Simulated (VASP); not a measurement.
Input of a VASP 6.6.1 run:

Contents of INCAR:

```
SYSTEM = ScB2Ir3
PREC = Accurate ; ENCUT = 500
EDIFF = 1E-6 ; ISMEAR = 1
SIGMA = 0.15 ; LREAL = .FALSE.
LASPH = .TRUE. ; NELM = 120
ALGO = Normal ; ISIF = 2
LWAVE = .FALSE. ; LCHARG = .FALSE.
NBANDS = 31 ; GGA_COMPAT = .FALSE.
```

File KPOINTS:

```
Automatic mesh
0
G
  5 5 8
  0 0 0
```

File POSCAR:

```
ScB2Ir3
1.0
    5.4296690000      0.0000000000      0.0000000000
   -2.7148340000      4.7022310000      0.0000000000
    0.0000000000      0.0000000000      3.0440060000
Sc B Ir
1 2 3
Direct
    0.0000000000      0.0000000000      0.5000000000
    0.3333333333      0.6666666667      0.5000000000
    0.6666666667      0.3333333333      0.5000000000
    0.0000000000      0.5000000000      0.0000000000
    0.5000000000      0.0000000000      0.0000000000
    0.5000000000      0.5000000000      0.0000000000
```

Potentials or basis: VASP PAW LDA potentials, release 64 (Sc_sv, B, Ir).

The run is started by

```bash
$ cat potpaw_LDA.64/Sc_sv/POTCAR potpaw_LDA.64/B/POTCAR potpaw_LDA.64/Ir/POTCAR > POTCAR
$ mpirun -np 1 vasp_std > vasp.out
```

Question: What does it give for the band gap on the k mesh?

Answer: Zero (bands 22 and 23 overlap by 0.70 eV).

Question: What does it give for the pressure?

Answer: -7.8 GPa.

Stress tensor (GPa, compression positive):
```
-7.65  0.00  0.00
 0.00 -7.65  0.00
 0.00  0.00 -8.14
```

Caveat: the cell stands under tension; spin-orbit coupling is left out, which moves the levels of the heavy elements.

The LDA single point behind this (6 atoms in its input) took 1.7 min of wall time on one MPI rank of Intel Xeon 8259CL. The host was shared with other jobs, which can slow a run.
